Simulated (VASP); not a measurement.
Sb, 2 atoms in the cell. Symmetry: P6_3/mmc, No. 194, hexagonal system. The conventional cell has a = 3.400 Å, b = 3.400 Å, c = 5.477 Å, α = 90.00°, β = 90.00°, γ = 120.00°. Sb (site symmetry -6m2) has 12 Sb at 3.37 to 3.40 Å within 4.4 Å. This isn't the form of Sb at room conditions, which is rhombohedral.

```yaml
Program: VASP 6.6.1
Task: single point
Functional: r2SCAN
Potentials_or_basis: VASP PAW PBE potentials, release 64 (Sb)
Cutoff: 550 eV
k_mesh: 7 × 7 × 4
Occupations: fermi-dirac, width 0.1 eV
Spin: no spin polarisation
Dipole_correction: no
Further_INCAR_settings: ALGO = Normal; EDIFF = 1e-06; NBANDS = 12
```

Potentials or basis: VASP PAW PBE potentials, release 64 (Sb).

Launch:

```bash
$ cat potpaw_PBE.64/Sb/POTCAR > POTCAR
$ cp INCAR.step1 INCAR
$ mpirun -np 1 vasp_std > vasp.out
$ cp INCAR.step2 INCAR
$ mpirun -np 1 vasp_std > vasp.out
```

Hardware: 1 thread of Intel Xeon 8481C, on a shared host.

Task: Estimate the wall time of this run.

Result: It took 2.3 min on 1 thread of Intel Xeon 8481C, on a shared host, peak memory 0.18 GiB. Counts: k points 24.
